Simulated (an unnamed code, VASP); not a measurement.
Two plane-wave programs on TaN

Contents of INCAR:

```
PREC = Accurate
ENCUT = 700
EDIFF = 1E-6
ISMEAR = 0
SIGMA = 0.05
LREAL = F
LASPH = T
NELM = 200
ALGO = Normal
ISIF = 2
LWAVE = F
LCHARG = F
ISPIN = 2
MAGMOM = 2 2 2 0 0 0
LORBIT = 11
LMAXMIX = 4
LDAU = T
LDAUTYPE = 2
LDAUL = 2 -1
LDAUU = 4 0
LDAUJ = 0 0
LDAUPRINT = 1
GGA = PS
NBANDS = 40
GGA_COMPAT = F
```

The input KPOINTS:

```
regular mesh
0
Gamma
  4 4 7
```

The input POSCAR:

```
TaN
1.0
    5.1850002000      0.0000000000      0.0000000000
   -2.5925001000      4.4903418900      0.0000000000
    0.0000000000      0.0000000000      2.9080005300
Ta N
3 3
Direct
    0.0000000000      0.0000000000      0.0000000000
    0.3333333333      0.6666666667      0.5000000000
    0.6666666667      0.3333333333      0.5000000000
    0.5000000000      0.0000000000      0.0000000000
    0.5000000000      0.5000000000      0.0000000000
    0.0000000000      0.5000000000      0.0000000000
```

Input for the unnamed code:

```yaml
crystal:
  lattice:
    - [5.1850002, 0.0, 0.0]
    - [-2.5925001, 4.49034189, 0.0]
    - [0.0, 0.0, 2.90800053]
  atoms:
    - { symbol: Ta, position: [0.0, 0.0, 0.0], spin: 2.0 }
    - { symbol: Ta, position: [0.3333333333, 0.6666666667, 0.5], spin: 2.0 }
    - { symbol: Ta, position: [0.6666666667, 0.3333333333, 0.5], spin: 2.0 }
    - { symbol: "N", position: [0.5, 0.0, 0.0] }
    - { symbol: "N", position: [0.5, 0.5, 0.0] }
    - { symbol: "N", position: [0.0, 0.5, 0.0] }
basis:
  ecutwfc: 420
  ecutrho_ratio: 4
kpoints:
  mp_grid: { grid: [4, 4, 7] }
hamiltonian:
  xc: pbesol
  hubbard:
    sites:
      - { site: 0, l: d, u_eff: 4.0 }
      - { site: 1, l: d, u_eff: 4.0 }
      - { site: 2, l: d, u_eff: 4.0 }
scf:
  occupations: { method: gaussian, width: 0.05 }
  lower_state_search: "off"
  max_iter: 150
output:
  forces: true
  stress: true
  eigenvalues: true
  populations: true
  hubbard: { sites: [{ site: 0, l: d }, { site: 1, l: d }, { site: 2, l: d }] }
magnetization:
  spin_polarized: true
```

Alike in both runs: task single point; functional PBEsol; k mesh 4 × 4 × 7; occupations gaussian, width 0.05 eV; collinear spin; Hubbard terms Ta d U = 4.0 eV.

|  | VASP | unnamed code |
| --- | --- | --- |
| version | VASP 6.6.1 | unnamed code |
| potentials or method | VASP PAW PBE potentials, release 64 (Ta_sv_GW, N) | scalar-relativistic, plane waves, PAW |
| plane-wave cutoff (eV) | 700 | 420 |
| valence electrons in the cell | 54 | 54 |

The unnamed code gave:

- gap on the k mesh at the Fermi level (eV): none
- pressure (GPa): 5.1
- traceless stress, the component that is largest in VASP (GPa): -2.15
- net moment per atom (μB): 0.00

**Question.** What did VASP give for the same quantities?

**Answer.** gap on the k mesh at the Fermi level (eV): none; pressure (GPa): 14.2; traceless stress, the component that is largest in VASP (GPa): 2.29; net moment per atom (μB): 0.00.

VASP's potentials were made for PBE, not for PBEsol. The programs project onto different local orbitals, so the same U acts differently, and such runs can settle in different states. A gap of «none» marks a metal or a gap that the smearing closes. The unnamed code's warnings: filled band counts differ across k points, seeded moment not kept.

Neither program's run includes spin-orbit coupling.

Cost of the runs:

- unnamed code: 3.7 s of wall time on 4 threads of an Arm Neoverse V1, started by `dft run input.yaml --threads 4 --pin off --max-ram 6144MiB --backend cpu --events-out ev --progress --plain --runs-dir out`.

Each run was timed once on a host shared with other jobs, which can slow it. A run may also have computed things that aren't shown. The unnamed code was a development build.
